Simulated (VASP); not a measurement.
# BeH2 (R-3m) in VASP: single point with PBE

Aim: the single point of BeH2 with PBE.

Everything below comes from runs of VASP 6.6.1. Logs are shortened: lines on timing, memory, paths and dates and some standing lists are left out, and cuts for length are marked.

**1. The cell of the first run**

It takes space group R-3m (No. 166, trigonal). Conventional cell: a = 3.725 Å, b = 3.725 Å, c = 5.253 Å, α = 90.00°, β = 90.00°, γ = 120.00°. Within 1.9 Å of Be (site symmetry -3m) lie 2 H at 1.38 Å. Within 1.9 Å of H (site symmetry 3m) lie 1 Be at 1.39 Å.

**2. Single point, PBE**

Input file INCAR:

```
SYSTEM = BeH2
ALGO     = Normal         ! electronic algorithm
EDIFF    = 1E-6           ! SCF threshold, eV
ENCUT    = 600            ! plane-wave cutoff, eV
GGA      = PE             ! functional
GGA_COMPAT= .FALSE.      
ISIF     = 2              ! what is computed and relaxed
ISMEAR   = 0              ! smearing method
LASPH    = .TRUE.         ! aspherical terms in the spheres
LCHARG   = .FALSE.        ! write CHGCAR
LREAL    = .FALSE.        ! projectors in reciprocal space
LWAVE    = .FALSE.        ! write WAVECAR
NBANDS   = 13             ! bands
NELM     = 120            ! most SCF steps
PREC     = Accurate       ! precision mode
SIGMA    = 0.15           ! smearing width, eV
```

Input file KPOINTS:

```
k-points
0
G
  3 3 3
  0 0 0
```

Input file POSCAR:

```
BeH2
1.0
    1.8624198437      1.0752685962      3.5019458418
   -1.8624198437      1.0752685962      3.5019458418
    0.0000000000     -2.1505371981      3.5019458401
Be H
2 4
Direct
    0.5000000000      0.5000000000      0.5000000000
    0.0000000000      0.0000000000      0.0000000000
    0.1318556094      0.1318556094      0.1318556094
    0.8681443906      0.8681443906      0.8681443906
    0.6318232734      0.6318232734      0.6318232734
    0.3681767266      0.3681767266      0.3681767266
```

Potentials or basis: VASP PAW PBE potentials, release 64 (Be, H).

The run is started by

```console
> cat potpaw_PBE.64/Be/POTCAR potpaw_PBE.64/H/POTCAR > POTCAR
> mpirun -np 1 vasp_std > vasp.out
```

OUTCAR:

```text
SYSTEM = BeH2
   EDIFF = 1E-6
   ENCUT = 600
   GGA = PE
   ISIF = 2
   ISMEAR = 0
   LASPH = .TRUE.
   LREAL = .FALSE.
   NELM = 120
   PREC = Accurate

 ion  position               nearest neighbor table
   1  0.500  0.500  0.500-   5 1.38   6 1.38
   2  0.000  0.000  0.000-   3 1.39   4 1.39
   3  0.132  0.132  0.132-   2 1.39
   4  0.868  0.868  0.868-   2 1.39
   5  0.632  0.632  0.632-   1 1.38
   6  0.368  0.368  0.368-   1 1.38

  LATTYP: Found a trigonal (rhomboedric) cell.
 ALAT       =     4.1095541008
 COS(alpha) =     0.5892327864

  Lattice vectors:

 A1 = (   1.8624198437,   1.0752685962,   3.5019458418)
 A2 = (  -1.8624198437,   1.0752685962,   3.5019458418)
 A3 = (   0.0000000000,  -2.1505371981,   3.5019458401)

Analysis of symmetry for initial positions (statically):
=====================================================================
 Subroutine PRICEL returns:
 Original cell was already a primitive cell.

 Routine SETGRP: Setting up the symmetry group for a
 trigonal (rhombohedral) supercell.

 Subroutine GETGRP returns: Found 12 space group operations
 (whereof 12 operations were pure point group operations)
 out of a pool of 12 trial point group operations.

The static configuration has the point symmetry D_3d.

Analysis of symmetry for dynamics (positions and initial velocities):
=====================================================================
 Subroutine PRICEL returns:
 Original cell was already a primitive cell.

 Routine SETGRP: Setting up the symmetry group for a
 trigonal (rhombohedral) supercell.

 Subroutine GETGRP returns: Found 12 space group operations
 (whereof 12 operations were pure point group operations)
 out of a pool of 12 trial point group operations.

The dynamic configuration has the point symmetry D_3d.

 Subroutine INISYM returns: Found 12 space group operations
 (whereof 12 operations are pure point group operations),
 and found     1 'primitive' translations

----------------------------------------------------------------------------------------

                                     Primitive cell

  volume of cell :      42.0780

  direct lattice vectors                    reciprocal lattice vectors
     1.862419844  1.075268596  3.501945842     0.268467930  0.155000032  0.095185177
    -1.862419844  1.075268596  3.501945842    -0.268467930  0.155000032  0.095185177
     0.000000000 -2.150537198  3.501945840     0.000000000 -0.310000063  0.095185176

  length of vectors
     4.109554101  4.109554101  4.109554101     0.324284223  0.324284223  0.324284223

  position of ions in fractional coordinates (direct lattice)
     0.500000000  0.500000000  0.500000000
     0.000000000  0.000000000  0.000000000
     0.131855609  0.131855609  0.131855609
     0.868144391  0.868144391  0.868144391
     0.631823273  0.631823273  0.631823273
     0.368176727  0.368176727  0.368176727

  ion indices of the primitive-cell ions
   primitive index   ion index
                 1           1
                 2           2
                 3           3
                 4           4
                 5           5
                 6           6

----------------------------------------------------------------------------------------

 KPOINTS: k-points

Automatic generation of k-mesh.
 Grid dimensions read from file:
 generate k-points for:    3    3    3

 Generating k-lattice:

  Cartesian coordinates                     Fractional coordinates (reciprocal lattice)
     0.089489310  0.051666677  0.031728392     0.333333333  0.000000000  0.000000000
    -0.089489310  0.051666677  0.031728392     0.000000000  0.333333333  0.000000000
     0.000000000 -0.103333354  0.031728392     0.000000000  0.000000000  0.333333333

  Length of vectors
     0.108094741  0.108094741  0.108094741

  Shift w.r.t. Gamma in fractional coordinates (k-lattice)
     0.000000000  0.000000000  0.000000000

 Subroutine IBZKPT returns following result:
 ===========================================

 Found      6 irreducible k-points:

 Following reciprocal coordinates:
            Coordinates               Weight
  0.000000  0.000000  0.000000      1.000000
  0.333333  0.000000  0.000000      6.000000
  0.333333  0.333333  0.000000      6.000000
 -0.333333  0.333333  0.000000      6.000000
  0.333333  0.333333  0.333333      2.000000
 -0.333333  0.333333  0.333333      6.000000
   k-points           NKPTS =      6   k-points in BZ     NKDIM =      6   number of bands    NBANDS=     13
   number of dos      NEDOS =    301   number of ions     NIONS =      6
   total plane-waves  NPLWV =  46656
   dimension x,y,z NGX =    36 NGY =   36 NGZ =   36
   dimension x,y,z NGXF=    72 NGYF=   72 NGZF=   72
   ions per type =               2   4
   NGX,Y,Z   is equivalent  to a cutoff of  14.56, 14.56, 14.56 a.u.
   NGXF,Y,Z  is equivalent  to a cutoff of  29.13, 29.13, 29.13 a.u.
 SYSTEM =  BeH2
   PREC   = accura    normal or accurate (medium, high low for compatibility)
   ISTART =      0    job   : 0-new  1-cont  2-samecut
   ICHARG =      2    charge: 1-file 2-atom 10-const
   ISPIN  =      1    spin polarized calculation?
   LNONCOLLINEAR =      F non collinear calculations
   LSORBIT =      F    spin-orbit coupling
   LASPH  =      T    aspherical Exc in radial PAW
   ENCUT  =  600.0 eV  44.10 Ry    6.64 a.u.   8.21  8.21  8.21*2*pi/ulx,y,z
   NELM   =    120;   NELMIN=  2; NELMDL= -5     # of ELM steps
   EDIFF  = 0.1E-05   stopping-criterion for ELM
   LREAL  =      F    real-space projection
   EDIFFG = 0.1E-04   stopping-criterion for IOM
   NSW    =      0    number of steps for IOM
   IBRION =     -1    ionic relax: 0-MD 1-quasi-New 2-CG
   NFREE  =      0    steps in history (QN), initial steepest desc. (CG)
   ISIF   =      2    stress and relaxation
   ISYM   =      2    0-nonsym 1-usesym 2-fastsym
   POTIM  = 0.5000    time-step for ionic-motion
   TEBEG  =    0.0;   TEEND  =   0.0 temperature during run
   PSTRESS=    0.0 pullay stress
   NELECT =       8.0000    total number of electrons
   NUPDOWN=      -1.0000    fix difference up-down
   EMIN   =  10.00;   EMAX   =-10.00  energy-range for DOS
   EFERMI =   0.00;   METHOD = LEGACY
   ISMEAR =     0;   SIGMA  =   0.15  broadening in eV -4-tet -1-fermi 0-gaus
   EFERMI_NEDOS =   21; number of points for ismear=-14 and -15
   IALGO  =     38    algorithm
   IMIX   =      4    mixing-type and parameters
     AMIX     =   0.40;   BMIX     =  1.00
     AMIX_MAG =   1.60;   BMIX_MAG =  1.00
  volume/ion in A,a.u.               =       7.01        47.33
  Fermi-wavevector in a.u.,A,eV,Ry     =   0.941354  1.778902 12.056773  0.886148
  Thomas-Fermi vector in A             =   2.068857
   LORBIT       =      0    0 simple, 1 ext, 2 COOP (PROOUT), +10 PAW based schemes
   GGA     = PE    functional components
   LHFCALC =     F    Hartree Fock is set to
   AEXX    =    0.0000 exact exchange contribution
   IVDW    =     0    specifies the selected vdW correction
   LEPSILON=     F    determine dielectric tensor
   LRPA    =     F    only Hartree local field effects (RPA)
 non-spin polarized calculation
 Gauss-broadening in eV      SIGMA  =   0.15
  energy-cutoff  :      600.00
  volume of cell :       42.08
 maximum number of plane-waves:      1415
 NGX is ok and might be reduce to    36
   NGX = 17   NGY = 17   NGZ = 17

 number of electron       8.0000000 magnetization

 Free energy of the ion-electron system (eV)
  ---------------------------------------------------
  ext. energy  EPLUGINS =         0.00000000
  ---------------------------------------------------
  free energy    TOTEN  =       -18.61631412 eV

  energy without entropy =      -18.61631412  energy(sigma->0) =      -18.61631412

 E-fermi :   2.3781     XC(G=0):  -8.8613

 val. band max:        1.7299404907   @ k =   0.0000   0.0000   0.0000
 cond. band min:       3.0598202607   @ k =   0.3333   0.3333   0.0000
 fundamental gap:      1.3298797700
 Fermi energy:         2.3780629105

 k-point     1 :       0.0000    0.0000    0.0000
  band No.  band energies     occupation
      1      -8.1340      2.00000
      2      -1.6091      2.00000
      3       0.8494      2.00000
      4       1.7299      2.00000
      5       5.3099      0.00000
      6       5.3099      0.00000
      7       7.9081      0.00000
      8       9.0544      0.00000
      9       9.7162      0.00000
     10       9.7162      0.00000
     11      10.8290      0.00000
     12      10.8290      0.00000
     13      13.1680      0.00000

 k-point     2 :       0.3333    0.0000    0.0000
  band No.  band energies     occupation
      1      -6.6566      2.00000
      2      -2.6985      2.00000
      3      -1.2428      2.00000
      4       0.0360      2.00000
      5       4.9831      0.00000
      6       6.5044      0.00000
      7       6.9392      0.00000
      8       7.2081      0.00000
      9       7.9888      0.00000
     10      10.9430      0.00000
     11      13.5763      0.00000
     12      14.4914      0.00000
     13      15.3044      0.00000

 k-point     3 :       0.3333    0.3333    0.0000
  band No.  band energies     occupation
      1      -6.3265      2.00000
      2      -2.8757      2.00000
      3      -1.3880      2.00000
      4      -0.0517      2.00000
      5       3.0598      0.00000
      6       4.2984      0.00000
      7       7.4506      0.00000
      8      10.5463      0.00000
      9      10.7811      0.00000
     10      12.0880      0.00000
     11      13.3152      0.00000
     12      15.2602      0.00000
     13      15.2836      0.00000

 k-point     4 :      -0.3333    0.3333    0.0000
  band No.  band energies     occupation
      1      -4.0553      2.00000
      2      -3.5248      2.00000
      3      -3.0949      2.00000
      4      -2.2609      2.00000
      5       4.4342      0.00000
      6       5.6916      0.00000
      7       8.3475      0.00000
      8       8.4697      0.00000
      9      10.6201      0.00000
     10      10.6802      0.00000
     11      11.7025      0.00000
     12      16.0868      0.00000
     13      17.8079      0.00000

 k-point     5 :       0.3333    0.3333    0.3333
  band No.  band energies     occupation
      1      -7.1270      2.00000
      2      -4.2930      2.00000
      3       1.4779      2.00000
      4       1.6993      2.00000
      5       5.4817      0.00000
      6       5.4817      0.00000
      7       7.0970      0.00000
      8       7.0970      0.00000
      9       8.7764      0.00000
     10      12.6209      0.00000
     11      13.2706      0.00000
     12      13.2706      0.00000
     13      13.7554      0.00000

 k-point     6 :      -0.3333    0.3333    0.3333
  band No.  band energies     occupation
      1      -5.1547      2.00000
      2      -4.1993      2.00000
      3      -2.6251      2.00000
      4       0.1757      2.00000
      5       3.5549      0.00000
      6       7.3877      0.00000
      7       7.7342      0.00000
      8       8.6868      0.00000
      9       8.6916      0.00000
     10      10.6284      0.00000
     11      15.0265      0.00000
     12      15.8077      0.00000
     13      16.2654      0.00000

------------------------ aborting loop because EDIFF is reached ----------------------------------------

  FORCE on cell =-STRESS in cart. coord.  units (eV):
  Direction    XX          YY          ZZ          XY          YZ          ZX
  --------------------------------------------------------------------------------------
  -------------------------------------------------------------------------------------
  Total       -0.0142386     -0.0142386      0.0945194      0.0000000     -0.0000000      0.0000000
  in kB       -0.5421539     -0.5421539      3.5989550      0.0000000     -0.0000000      0.0000000
  external PRESSURE =       0.8382158 kB  Pullay stress =       0.0000000 kB

 VOLUME and BASIS-vectors are now :
 -----------------------------------------------------------------------------
  energy-cutoff  :      600.00
  volume of cell :       42.08
      direct lattice vectors                 reciprocal lattice vectors
     1.862419844  1.075268596  3.501945842     0.268467930  0.155000032  0.095185177
    -1.862419844  1.075268596  3.501945842    -0.268467930  0.155000032  0.095185177
     0.000000000 -2.150537198  3.501945840     0.000000000 -0.310000063  0.095185176

 POSITION                                       TOTAL-FORCE (eV/Angst)
 -----------------------------------------------------------------------------------
      0.00000     -0.00000      5.25292         0.000000     -0.000000     -0.000000
      0.00000      0.00000      0.00000         0.000000     -0.000000     -0.000000
      0.00000     -0.00000      1.38525         0.000000     -0.000000      0.001078
      0.00000     -0.00000      9.12058         0.000000      0.000000     -0.001078
      0.00000     -0.00000      6.63783         0.000000     -0.000000      0.005486
      0.00000     -0.00000      3.86800         0.000000      0.000000     -0.005486
 -----------------------------------------------------------------------------------
    total drift:                               -0.000000     -0.000000     -0.000000

  FREE ENERGIE OF THE ION-ELECTRON SYSTEM (eV)
  ---------------------------------------------------
  free  energy   TOTEN  =       -18.6163141163 eV

  energy  without entropy=      -18.6163141162  energy(sigma->0) =      -18.61631412
```

It took 12 s on 1 thread of Intel Xeon 8259CL, shared host; peak memory 0.19 GiB.

What came out:

```yaml
Free_energy: -18.6163 eV
Pressure: 0.1 GPa
Largest_force: 0.005 eV/Å
Band_gap_on_the_k_mesh: 1.33 eV
```

Forces in eV/Å, atoms in the order of the input:
```
Be   0.000  0.000  0.000
Be   0.000  0.000  0.000
H    0.000  0.000  0.001
H    0.000  0.000 -0.001
H    0.000  0.000  0.005
H    0.000  0.000 -0.005
```

Caveat: the k points lie up to 0.68 Å⁻¹ apart.
